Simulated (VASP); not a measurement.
# Ca in VASP: notebook

The runs below take Ca through single point, with LDA.

Program: VASP 6.6.1. These are calculated values, not measurements. Logs are shortened: lines on timing, memory, paths and dates and some standing lists are left out, and cuts for length are marked.

### Step 1. The cell of the first run

It takes space group Im-3m (No. 229, cubic). Conventional cell: a = 4.256 Å, b = 4.256 Å, c = 4.256 Å, α = 90.00°, β = 90.00°, γ = 90.00°. Within 4.8 Å of Ca (site symmetry m-3m) lie 14 Ca at 3.69 to 4.26 Å.

This isn't the form of Ca at room conditions, which is fcc.

### Step 2. Single point, LDA (strain -0.050 along x and y, -0.050 along z)

The input, INCAR:

```
PREC     = Accurate       # precision mode
ENCUT    = 520            # plane-wave cutoff, eV
EDIFF    = 1E-6           # SCF threshold, eV
ISMEAR   = 0              # smearing method
SIGMA    = 0.15           # smearing width, eV
LREAL    = False          # projectors in reciprocal space
LASPH    = True           # aspherical terms in the spheres
NELM     = 80             # most SCF steps
ALGO     = Fast           # electronic algorithm
ISIF     = 2              # what is computed and relaxed
LWAVE    = False          # write WAVECAR
LCHARG   = False          # write CHGCAR
GGA      = CA             # functional
NBANDS   = 11             # bands
```

The input, KPOINTS:

```
regular mesh
0
Gamma
  16 16 16
```

The input, POSCAR:

```
Ca
1.0
   -2.1280000000      2.1280000000      2.1280000000
    2.1280000000     -2.1280000000      2.1280000000
    2.1280000000      2.1280000000     -2.1280000000
Ca
1
Direct
    0.0000000000      0.0000000000      0.0000000000
```

Potentials or basis: VASP PAW LDA potentials, release 64 (Ca_sv).

Command:

```console
$ cat potpaw_LDA.64/Ca_sv/POTCAR > POTCAR
$ mpirun -np 1 vasp_std > vasp.out
```

OUTCAR:

```text
PREC = Accurate
   ENCUT = 520
   EDIFF = 1E-6
   ISMEAR = 0
   LREAL = False
   LASPH = True
   NELM = 80
   ISIF = 2
   GGA = CA

 ion  position               nearest neighbor table
   1  0.000  0.000  0.000-

  LATTYP: Found a body centered cubic cell.
 ALAT       =     4.2560000000

  Lattice vectors:

 A1 = (  -2.1280000000,   2.1280000000,   2.1280000000)
 A2 = (   2.1280000000,  -2.1280000000,   2.1280000000)
 A3 = (   2.1280000000,   2.1280000000,  -2.1280000000)

Analysis of symmetry for initial positions (statically):
=====================================================================
 Subroutine PRICEL returns:
 Original cell was already a primitive cell.

 Routine SETGRP: Setting up the symmetry group for a
 body centered cubic supercell.

 Subroutine GETGRP returns: Found 48 space group operations
 (whereof 48 operations were pure point group operations)
 out of a pool of 48 trial point group operations.

The static configuration has the point symmetry O_h .

Analysis of symmetry for dynamics (positions and initial velocities):
=====================================================================
 Subroutine PRICEL returns:
 Original cell was already a primitive cell.

 Routine SETGRP: Setting up the symmetry group for a
 body centered cubic supercell.

 Subroutine GETGRP returns: Found 48 space group operations
 (whereof 48 operations were pure point group operations)
 out of a pool of 48 trial point group operations.

The dynamic configuration has the point symmetry O_h .

 Subroutine INISYM returns: Found 48 space group operations
 (whereof 48 operations are pure point group operations),
 and found     1 'primitive' translations

----------------------------------------------------------------------------------------

                                     Primitive cell

  volume of cell :      38.5456

  direct lattice vectors                    reciprocal lattice vectors
    -2.128000000  2.128000000  2.128000000     0.000000000  0.234962406  0.234962406
     2.128000000 -2.128000000  2.128000000     0.234962406  0.000000000  0.234962406
     2.128000000  2.128000000 -2.128000000     0.234962406  0.234962406  0.000000000

  length of vectors
     3.685804119  3.685804119  3.685804119     0.332287021  0.332287021  0.332287021

  position of ions in fractional coordinates (direct lattice)
     0.000000000  0.000000000  0.000000000

  ion indices of the primitive-cell ions
[... 80 lines left out ...]
   ISIF   =      2    stress and relaxation
   ISYM   =      2    0-nonsym 1-usesym 2-fastsym
   POTIM  = 0.5000    time-step for ionic-motion
   TEBEG  =    0.0;   TEEND  =   0.0 temperature during run
   PSTRESS=    0.0 pullay stress
   NELECT =      10.0000    total number of electrons
   NUPDOWN=      -1.0000    fix difference up-down
   EMIN   =  10.00;   EMAX   =-10.00  energy-range for DOS
   EFERMI =   0.00;   METHOD = LEGACY
   ISMEAR =     0;   SIGMA  =   0.15  broadening in eV -4-tet -1-fermi 0-gaus
   EFERMI_NEDOS =   21; number of points for ismear=-14 and -15
   IALGO  =     68    algorithm
   IMIX   =      4    mixing-type and parameters
     AMIX     =   0.40;   BMIX     =  1.00
     AMIX_MAG =   1.60;   BMIX_MAG =  1.00
  volume/ion in A,a.u.               =      38.55       260.12
  Fermi-wavevector in a.u.,A,eV,Ry     =   1.044119  1.973098 14.832852  1.090184
  Thomas-Fermi vector in A             =   2.178858
   LORBIT       =      0    0 simple, 1 ext, 2 COOP (PROOUT), +10 PAW based schemes
   GGA     = CA    functional components
   LHFCALC =     F    Hartree Fock is set to
   AEXX    =    0.0000 exact exchange contribution
   IVDW    =     0    specifies the selected vdW correction
   LEPSILON=     F    determine dielectric tensor
   LRPA    =     F    only Hartree local field effects (RPA)
 non-spin polarized calculation
 RMM-DIIS sequential band-by-band and
 Gauss-broadening in eV      SIGMA  =   0.15
  energy-cutoff  :      520.00
  volume of cell :       38.55
 maximum number of plane-waves:      1055
   NGX = 13   NGY = 13   NGZ = 13

 number of electron      10.0000000 magnetization

 number of electron       9.9999997 magnetization

 Free energy of the ion-electron system (eV)
  ---------------------------------------------------
  ext. energy  EPLUGINS =         0.00000000
  ---------------------------------------------------
  free energy    TOTEN  =        -2.20087697 eV

  energy without entropy =       -2.18542851  energy(sigma->0) =       -2.19315274

 E-fermi :   2.2060     XC(G=0):  -8.2590

 val. band max:        2.2052068228   @ k =  -0.4375  -0.4375   0.2500
 cond. band min:       2.2061018402   @ k =   0.5000   0.5000   0.3750
 fundamental gap:      0.0008950174
 Fermi energy:         2.2060415907

 k-point     1 :       0.0000    0.0000    0.0000
  band No.  band energies     occupation
      1     -39.1837      2.00000
      2     -20.3759      2.00000
      3     -20.3759      2.00000
      4     -20.3759      2.00000
      5      -2.0220      2.00000
      6       4.4956      0.00000
      7       4.4956      0.00000
      8       4.4956      0.00000
      9       5.6721      0.00000
     10       5.6721      0.00000
     11      12.9474      0.00000
[... 309 lines left out ...]
 k-point    24 :       0.2500    0.1875   -0.0000
  band No.  band energies     occupation
      1     -39.1622      2.00000
      2     -20.5346      2.00000
      3     -20.4411      2.00000
      4     -20.3927      2.00000
      5       0.4453      2.00000
      6       3.0377      0.00000
      7       3.4690      0.00000
      8       5.4401      0.00000
      9       5.9315      0.00000
     10       6.4097      0.00000
     11       8.8760      0.00000

 [... further k-points ...]

------------------------ aborting loop because EDIFF is reached ----------------------------------------

  FORCE on cell =-STRESS in cart. coord.  units (eV):
  Direction    XX          YY          ZZ          XY          YZ          ZX
  --------------------------------------------------------------------------------------
  -------------------------------------------------------------------------------------
  Total       -0.1054021     -0.1054021     -0.1054021      0.0000000      0.0000000     -0.0000000
  in kB       -4.3811168     -4.3811168     -4.3811168      0.0000000      0.0000000     -0.0000000
  external PRESSURE =      -4.3811168 kB  Pullay stress =       0.0000000 kB

 VOLUME and BASIS-vectors are now :
 -----------------------------------------------------------------------------
  energy-cutoff  :      520.00
  volume of cell :       38.55
      direct lattice vectors                 reciprocal lattice vectors
    -2.128000000  2.128000000  2.128000000     0.000000000  0.234962406  0.234962406
     2.128000000 -2.128000000  2.128000000     0.234962406  0.000000000  0.234962406
     2.128000000  2.128000000 -2.128000000     0.234962406  0.234962406  0.000000000

 POSITION                                       TOTAL-FORCE (eV/Angst)
 -----------------------------------------------------------------------------------
      0.00000      0.00000      0.00000         0.000000     -0.000000      0.000000
 -----------------------------------------------------------------------------------
    total drift:                               -0.000000      0.000000      0.000000

  FREE ENERGIE OF THE ION-ELECTRON SYSTEM (eV)
  ---------------------------------------------------
  free  energy   TOTEN  =        -2.2008769677 eV

  energy  without entropy=       -2.1854285079  energy(sigma->0) =       -2.19315274
```

stdout:

```text
POSCAR found type information on POSCAR Ca
 POSCAR found :  1 types and       1 ions
 scaLAPACK will be used
 LDA part: xc-table for (Slater(with rela. corr.)+CA(PZ))
 , standard interpolation
 POSCAR, INCAR and KPOINTS ok, starting setup
 FFT: planning ... GRIDC
 FFT: planning ... GRID_SOFT
 FFT: planning ... GRID
 WAVECAR not read
 entering main loop
```

It took 28 s on 1 thread of AMD EPYC 9R45 (Zen 5), shared host; peak memory 0.15 GiB.

Results:

| Item | Value |
| --- | --- |
| Free energy | -2.2009 eV |
| Pressure | -0.4 GPa |
| Band gap on the k mesh | zero (bands 5 and 6 overlap by 0.44 eV) |

Caveat: the cell differs from its parent crystal (strain -0.050 along x and y, -0.050 along z).

### Step 3. Single point, LDA (strain -0.050 along x and y, -0.025 along z)

The input, INCAR:

```
ALGO     = Fast           # electronic algorithm
EDIFF    = 1E-6           # SCF threshold, eV
ENCUT    = 520            # plane-wave cutoff, eV
ISIF     = 2              # what is computed and relaxed
ISMEAR   = 0              # smearing method
LASPH    = T              # aspherical terms in the spheres
LCHARG   = F              # write CHGCAR
LREAL    = F              # projectors in reciprocal space
LWAVE    = F              # write WAVECAR
NBANDS   = 11             # bands
NELM     = 100            # most SCF steps
PREC     = Accurate       # precision mode
SIGMA    = 0.15           # smearing width, eV
```

The input, KPOINTS:

```
k-points
0
Gamma
  16 16 16
```

The input, POSCAR:

```
Ca
1.0
   -2.1280000000      2.1280000000      2.1840000000
    2.1280000000     -2.1280000000      2.1840000000
    2.1280000000      2.1280000000     -2.1840000000
Ca
1
Direct
    0.0000000000      0.0000000000      0.0000000000
```

Potentials or basis: VASP PAW LDA potentials, release 64 (Ca_sv).

Command:

```console
$ cat potpaw_LDA.64/Ca_sv/POTCAR > POTCAR
$ mpirun -np 1 vasp_std > vasp.out
```

Wall time 66 s (1 thread of AMD EPYC 9R45 (Zen 5), shared host); peak memory 0.23 GiB.

It converged, with:

```
Free energy            : -2.1969 eV
Pressure               : -0.9 GPa
Band gap on the k mesh : zero (bands 5 and 6 overlap by 0.35 eV)
```

Levels at points of the mesh, in eV from the Fermi level:
```
           k point  band 1  band 2  band 3  band 4  band 5  band 6  band 7  band 8  band 9  band 10
(0.00, 0.00, 0.00)  -41.45  -22.65  -22.65  -22.65   -4.18    2.21    2.21    2.33    3.31     3.47
(0.50, 0.00, 0.00)  -41.43  -22.84  -22.71  -22.65   -1.01    0.06    1.29    3.23    3.68     4.50
(0.50, 0.50, 0.00)  -41.43  -22.84  -22.71  -22.66   -0.96    0.15    1.14    3.39    3.73     4.53
(0.50, 0.50, 0.50)  -41.42  -22.79  -22.78  -22.78   -0.10   -0.04    3.89    4.24    4.28     4.28
```

Caveat: the cell differs from its parent crystal (strain -0.050 along x and y, -0.025 along z).
